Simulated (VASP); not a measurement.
# Ni (Pm-3m) in VASP: further runs

Runs on Ni. Level: RPBE. Tasks: single point, relaxation of cell and atoms.

Program: VASP 6.6.1. These are calculated values, not measurements. Logs are shortened: lines on timing, memory, paths and dates and some standing lists are left out, and cuts for length are marked.

**1. The cell of the first run**

Symmetry: Pm-3m, No. 221, cubic system. Conventional cell: a = 2.287 Å, b = 2.287 Å, c = 2.287 Å, α = 90.00°, β = 90.00°, γ = 90.00°. Within 3.0 Å of Ni (site symmetry m-3m) lie 6 Ni at 2.29 Å.

This isn't the form of Ni at room conditions, which is fcc.

**2. Single point, RPBE (11.97 Å³/atom)**

INCAR

```
SYSTEM = Ni
PREC = Accurate
ENCUT = 520
EDIFF = 1E-6
ISMEAR = -1
SIGMA = 0.1
LREAL = .False.
LASPH = .True.
NELM = 100
ALGO = Normal
ISIF = 2
LWAVE = .False.
LCHARG = .False.
GGA = RP
NBANDS = 11
```

KPOINTS

```
Automatic mesh
0
Gamma
  22 22 22
  0 0 0
```

POSCAR

```
Ni
1.0
    2.2874286405      0.0000000000      0.0000000000
    0.0000000000      2.2874286405      0.0000000000
    0.0000000000      0.0000000000      2.2874286405
Ni
1
Direct
    0.0000000000      0.0000000000      0.0000000000
```

Potentials or basis: VASP PAW PBE potentials, release 64 (Ni).

Started as:

```sh
> cat potpaw_PBE.64/Ni/POTCAR > POTCAR
> mpirun -np 1 vasp_std > vasp.out
```

OUTCAR:

```text
SYSTEM = Ni
   PREC = Accurate
   ENCUT = 520
   EDIFF = 1E-6
   ISMEAR = -1
   LREAL = .False.
   LASPH = .True.
   NELM = 100
   ISIF = 2
   GGA = RP

 ion  position               nearest neighbor table
   1  0.000  0.000  0.000-

  LATTYP: Found a simple cubic cell.
 ALAT       =     2.2874286405

  Lattice vectors:

 A1 = (   2.2874286405,   0.0000000000,   0.0000000000)
 A2 = (   0.0000000000,   2.2874286405,   0.0000000000)
 A3 = (   0.0000000000,   0.0000000000,   2.2874286405)

Analysis of symmetry for initial positions (statically):
=====================================================================
 Subroutine PRICEL returns:
 Original cell was already a primitive cell.

 Routine SETGRP: Setting up the symmetry group for a
 simple cubic supercell.

 Subroutine GETGRP returns: Found 48 space group operations
 (whereof 48 operations were pure point group operations)
 out of a pool of 48 trial point group operations.

The static configuration has the point symmetry O_h .

Analysis of symmetry for dynamics (positions and initial velocities):
=====================================================================
 Subroutine PRICEL returns:
 Original cell was already a primitive cell.

 Routine SETGRP: Setting up the symmetry group for a
 simple cubic supercell.

 Subroutine GETGRP returns: Found 48 space group operations
 (whereof 48 operations were pure point group operations)
 out of a pool of 48 trial point group operations.

The dynamic configuration has the point symmetry O_h .

 Subroutine INISYM returns: Found 48 space group operations
 (whereof 48 operations are pure point group operations),
 and found     1 'primitive' translations

----------------------------------------------------------------------------------------

                                     Primitive cell

  volume of cell :      11.9686

  direct lattice vectors                    reciprocal lattice vectors
     2.287428640  0.000000000  0.000000000     0.437172108  0.000000000  0.000000000
     0.000000000  2.287428640  0.000000000     0.000000000  0.437172108  0.000000000
     0.000000000  0.000000000  2.287428640     0.000000000  0.000000000  0.437172108

  length of vectors
     2.287428640  2.287428640  2.287428640     0.437172108  0.437172108  0.437172108

  position of ions in fractional coordinates (direct lattice)
     0.000000000  0.000000000  0.000000000

  ion indices of the primitive-cell ions
   primitive index   ion index
                 1           1

----------------------------------------------------------------------------------------

 KPOINTS: Automatic mesh

Automatic generation of k-mesh.
 Grid dimensions read from file:
 generate k-points for:   22   22   22

 Generating k-lattice:

  Cartesian coordinates                     Fractional coordinates (reciprocal lattice)
     0.019871459  0.000000000  0.000000000     0.045454545  0.000000000  0.000000000
     0.000000000  0.019871459  0.000000000     0.000000000  0.045454545  0.000000000
     0.000000000  0.000000000  0.019871459     0.000000000  0.000000000  0.045454545

  Length of vectors
     0.019871459  0.019871459  0.019871459

  Shift w.r.t. Gamma in fractional coordinates (k-lattice)
     0.000000000  0.000000000  0.000000000

 Subroutine IBZKPT returns following result:
 ===========================================

 Found    364 irreducible k-points:

 Following reciprocal coordinates:
            Coordinates               Weight
  0.000000  0.000000  0.000000      1.000000
  0.045455  0.000000  0.000000      6.000000
  0.090909  0.000000  0.000000      6.000000
  0.136364  0.000000  0.000000      6.000000
  0.181818  0.000000  0.000000      6.000000
  0.227273  0.000000  0.000000      6.000000
[... 16 lines left out ...]
  0.500000  0.045455  0.000000     12.000000
  0.090909  0.090909  0.000000     12.000000
 [... further k-points ...]
   k-points           NKPTS =    364   k-points in BZ     NKDIM =    364   number of bands    NBANDS=     11
   number of dos      NEDOS =    301   number of ions     NIONS =      1
   total plane-waves  NPLWV =   5832
   dimension x,y,z NGX =    18 NGY =   18 NGZ =   18
   dimension x,y,z NGXF=    36 NGYF=   36 NGZF=   36
   ions per type =               1
   NGX,Y,Z   is equivalent  to a cutoff of  13.08, 13.08, 13.08 a.u.
   NGXF,Y,Z  is equivalent  to a cutoff of  26.16, 26.16, 26.16 a.u.
 SYSTEM =  Ni
   PREC   = accura    normal or accurate (medium, high low for compatibility)
   ISTART =      0    job   : 0-new  1-cont  2-samecut
   ICHARG =      2    charge: 1-file 2-atom 10-const
   ISPIN  =      1    spin polarized calculation?
   LNONCOLLINEAR =      F non collinear calculations
   LSORBIT =      F    spin-orbit coupling
   LASPH  =      T    aspherical Exc in radial PAW
   ENCUT  =  520.0 eV  38.22 Ry    6.18 a.u.   4.25  4.25  4.25*2*pi/ulx,y,z
   NELM   =    100;   NELMIN=  2; NELMDL= -5     # of ELM steps
   EDIFF  = 0.1E-05   stopping-criterion for ELM
   LREAL  =      F    real-space projection
[... 7 lines left out ...]
   TEBEG  =    0.0;   TEEND  =   0.0 temperature during run
   PSTRESS=    0.0 pullay stress
   NELECT =      10.0000    total number of electrons
   NUPDOWN=      -1.0000    fix difference up-down
   EMIN   =  10.00;   EMAX   =-10.00  energy-range for DOS
   EFERMI =   0.00;   METHOD = LEGACY
   ISMEAR =    -1;   SIGMA  =   0.10  broadening in eV -4-tet -1-fermi 0-gaus
   EFERMI_NEDOS =   21; number of points for ismear=-14 and -15
   IALGO  =     38    algorithm
   IMIX   =      4    mixing-type and parameters
     AMIX     =   0.40;   BMIX     =  1.00
     AMIX_MAG =   1.60;   BMIX_MAG =  1.00
  volume/ion in A,a.u.               =      11.97        80.77
  Fermi-wavevector in a.u.,A,eV,Ry     =   1.541916  2.913798 32.347903  2.377504
  Thomas-Fermi vector in A             =   2.647794
   LORBIT       =      0    0 simple, 1 ext, 2 COOP (PROOUT), +10 PAW based schemes
   GGA     = RP    functional components
   LHFCALC =     F    Hartree Fock is set to
   AEXX    =    0.0000 exact exchange contribution
   IVDW    =     0    specifies the selected vdW correction
   LEPSILON=     F    determine dielectric tensor
   LRPA    =     F    only Hartree local field effects (RPA)
 non-spin polarized calculation
  energy-cutoff  :      520.00
  volume of cell :       11.97
 maximum number of plane-waves:       341
 NGX is ok and might be reduce to    18
   NGX =  9   NGY =  9   NGZ =  9

 number of electron      10.0000001 magnetization

 Free energy of the ion-electron system (eV)
  ---------------------------------------------------
  ext. energy  EPLUGINS =         0.00000000
  ---------------------------------------------------
  free energy    TOTEN  =        -4.26139123 eV

  energy without entropy =       -4.18798058  energy(sigma->0) =       -4.22468590

 E-fermi :   8.2046     XC(G=0): -12.4773

 val. band max:        8.2004777688   @ k =   0.2727   0.0909   0.0455
 cond. band min:       8.2055171368   @ k =   0.4091   0.3636   0.2273
 fundamental gap:      0.0050393680
 Fermi energy:         8.2045669711

 k-point     1 :       0.0000    0.0000    0.0000
  band No.  band energies     occupation
      1      -0.0311      2.00000
      2       4.6952      2.00000
      3       4.6952      2.00000
      4       8.2569      0.74406
      5       8.2569      0.74406
      6       8.2569      0.74406
      7      28.3716      0.00000
      8      28.3716      0.00000
      9      28.3716      0.00000
     10      32.2605      0.00000
     11      32.2605      0.00000

 k-point     2 :       0.0455    0.0000    0.0000
  band No.  band energies     occupation
      1       0.0326      2.00000
      2       4.7044      2.00000
      3       4.7245      2.00000
      4       8.2318      0.86475
      5       8.2318      0.86474
      6       8.2589      0.73473
      7      27.4031      0.00000
      8      28.4587      0.00000
      9      28.4587      0.00000
     10      32.2720      0.00000
     11      33.0032      0.00000

 k-point     3 :       0.0909    0.0000    0.0000
  band No.  band energies     occupation
      1       0.2218      2.00000
      2       4.7313      2.00000
      3       4.8112      2.00000
      4       8.1590      1.22406
      5       8.1590      1.22406
      6       8.2648      0.70777
      7      25.5624      0.00000
      8      28.7172      0.00000
      9      28.7172      0.00000
     10      32.3063      0.00000
     11      34.0008      0.00000

 k-point     4 :       0.1364    0.0000    0.0000
  band No.  band energies     occupation
      1       0.5317      2.00000
      2       4.7740      2.00000
      3       4.9514      2.00000
      4       8.0460      1.65991
      5       8.0460      1.65991
      6       8.2740      0.66621
      7      23.5741      0.00000
      8      29.1400      0.00000
      9      29.1400      0.00000
     10      32.3634      0.00000
     11      34.5557      0.00000
[... 239 lines left out ...]
 k-point    22 :       0.4545    0.0455    0.0000
  band No.  band energies     occupation
      1       4.2454      2.00000
      2       5.1834      2.00000
      3       6.5713      2.00000
      4       7.1508      1.99995
      5       7.5286      1.99768
      6       8.3326      0.43495
      7      12.6801      0.00000
      8      32.5865      0.00000
      9      34.6342      0.00000
     10      35.5735      0.00000
     11      35.6722      0.00000

 k-point    23 :       0.5000    0.0455    0.0000
  band No.  band energies     occupation
      1       4.3693      2.00000
      2       5.1936      2.00000
      3       6.6025      2.00000
      4       7.1298      1.99996
      5       7.6244      1.99397
      6       8.3347      0.42792
      7      12.3376      0.00000
      8      32.7666      0.00000
      9      35.0881      0.00000
     10      35.2213      0.00000
     11      36.2099      0.00000

 k-point    24 :       0.0909    0.0909    0.0000
  band No.  band energies     occupation
      1       0.4725      2.00000
      2       4.8063      2.00000
      3       4.8900      2.00000
      4       8.0587      1.62273
      5       8.1517      1.25831
      6       8.1841      1.10192
      7      25.5221      0.00000
      8      26.1860      0.00000
      9      29.0602      0.00000
     10      33.1522      0.00000
     11      35.7231      0.00000

 [... further k-points ...]

------------------------ aborting loop because EDIFF is reached ----------------------------------------

  FORCE on cell =-STRESS in cart. coord.  units (eV):
  Direction    XX          YY          ZZ          XY          YZ          ZX
  --------------------------------------------------------------------------------------
  -------------------------------------------------------------------------------------
  Total        0.9786277      0.9786277      0.9786277     -0.0000000     -0.0000000      0.0000000
  in kB      131.0042577    131.0042577    131.0042577     -0.0000000     -0.0000000      0.0000000
  external PRESSURE =     131.0042577 kB  Pullay stress =       0.0000000 kB

 VOLUME and BASIS-vectors are now :
 -----------------------------------------------------------------------------
  energy-cutoff  :      520.00
  volume of cell :       11.97
      direct lattice vectors                 reciprocal lattice vectors
     2.287428640  0.000000000  0.000000000     0.437172108  0.000000000  0.000000000
     0.000000000  2.287428640  0.000000000     0.000000000  0.437172108  0.000000000
     0.000000000  0.000000000  2.287428640     0.000000000  0.000000000  0.437172108

 POSITION                                       TOTAL-FORCE (eV/Angst)
 -----------------------------------------------------------------------------------
      0.00000      0.00000      0.00000         0.000000      0.000000      0.000000
 -----------------------------------------------------------------------------------
    total drift:                               -0.000000      0.000000      0.000000

  FREE ENERGIE OF THE ION-ELECTRON SYSTEM (eV)
  ---------------------------------------------------
  free  energy   TOTEN  =        -4.2613912285 eV

  energy  without entropy=       -4.1879805759  energy(sigma->0) =       -4.22468590
```

Wall time 34 s (1 thread of Intel Xeon 8259CL, shared host); peak memory 0.16 GiB.

What came out:

- Free energy: -4.2614 eV
- Pressure: 13.1 GPa
- Band gap on the k mesh: zero (bands 5 and 6 overlap by 1.34 eV)

Levels at points of the mesh, in eV from the Fermi level:
```
           k point  band 3  band 4  band 5  band 6  band 7  band 8
(0.00, 0.00, 0.00)   -3.51    0.05    0.05    0.05   20.17   20.17
(0.50, 0.00, 0.00)   -1.14   -1.08   -1.08    0.15    4.12   24.97
(0.50, 0.50, 0.00)   -0.85   -0.85    0.82    5.43    5.43   11.67
(0.50, 0.50, 0.50)   -3.15    0.88    0.88   12.40   12.40   12.40
```

Caveat: the cell stands under pressure; the PAW data sets were made with another functional, which shifts forces and pressure a little; the run has no spin polarisation.

(Continued in part 2 of 2.)
